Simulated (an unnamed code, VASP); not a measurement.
## CdSe in VASP and in the unnamed code

```
Cd Se
1.0
     0.00000    2.84084    2.84084
     2.84084    0.00000    2.84084
     2.84084    2.84084    0.00000
Cd Se
1 1
Direct
  0.00000 0.00000 0.00000
  0.25000 0.25000 0.25000
```

Alike in both runs: task single point; functional PBE; k mesh 8 × 8 × 8; no spin polarisation.

|  | VASP | unnamed code |
| --- | --- | --- |
| version | VASP 6.6.1 | unnamed code |
| potentials or method | VASP PAW PBE potentials, release 64 (Cd, Se), cutoff 500 eV | PAW plane waves |
| occupations | fermi-dirac, width 0.1 eV | fermi-dirac |
| valence electrons in the cell | 18 | 36 |

The unnamed code gave:

| Item | Value |
| --- | --- |
| pressure (GPa) | 21.4 |

Question: Estimate VASP's values.

Answer: Pressure (GPa): 22.2.

VASP's potentials hold 18 valence electrons a cell and the unnamed code's 36, so a difference there can come from the potentials and not from the codes.
